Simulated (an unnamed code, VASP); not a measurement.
## One calculation of Ga2PdS3, two programs

```
CELL_PARAMETERS angstrom
5.05056 0.00000 0.00000
-2.52528 4.37391 0.00000
0.00000 0.00000 8.03317
ATOMIC_POSITIONS crystal
Ga 0.00000 0.00000 0.90633
Ga 0.00000 0.00000 0.31143
Pd 0.00000 0.00000 0.60887
S 0.50000 0.00000 0.10897
S 0.00000 0.50000 0.10897
S 0.50000 0.50000 0.10897
```

Alike in both runs: functional PBE; k mesh 6 × 6 × 2; occupations gaussian, width 0.1 eV; no spin polarisation.

The unnamed code relaxed the structure, and its values are those at the end. VASP's run is a single point on that final structure, the one shown.

```csv
,VASP,unnamed code
version,VASP 6.6.1,unnamed code
potentials or method,"VASP PAW PBE potentials, release 64 (Ga_d, Pd, S)","scalar-relativistic, plane waves, PAW"
plane-wave cutoff (eV),520,420
valence electrons in the cell,54,62
```

The unnamed code gave:

| Property | Result |
| --- | --- |
| gap on the k mesh at the Fermi level (eV) | none |
| pressure (GPa) | 0.0 |
| rms of the force components (eV/Å) | 0.007 |

Q: What did VASP give for the same quantities?

A: gap on the k mesh at the Fermi level (eV): none; pressure (GPa): 0.0; rms of the force components (eV/Å): 0.017.

A gap of «none» marks a metal or a gap that the smearing closes. With one functional, cell and mesh, what is left measures potentials, basis and numerics. VASP's potentials hold 54 valence electrons a cell and the unnamed code's 62, so a difference there can come from the potentials and not from the codes.

The k mesh is coarse, so the values compare programs but aren't converged.

Time and hardware:

|  | unnamed code | VASP |
| --- | --- | --- |
| wall time | 44 s | not given |
| run on | 1 thread | 1 core |
| processor | Intel Xeon Platinum 8488C (Sapphire Rapids) | AMD EPYC 9R45 (Zen 5) |
| launch command | `dft run input.yaml --threads 1 --pin off --max-ram 2560MiB --backend cpu --events-out ev --progress --plain --runs-dir out` | `mpirun -np 1 vasp_std > vasp.out` |

Each time is that of a single run on a host shared with other jobs, which can slow it. The unnamed code's time covers its whole relaxation, of 8 steps. The unnamed code was a development build.
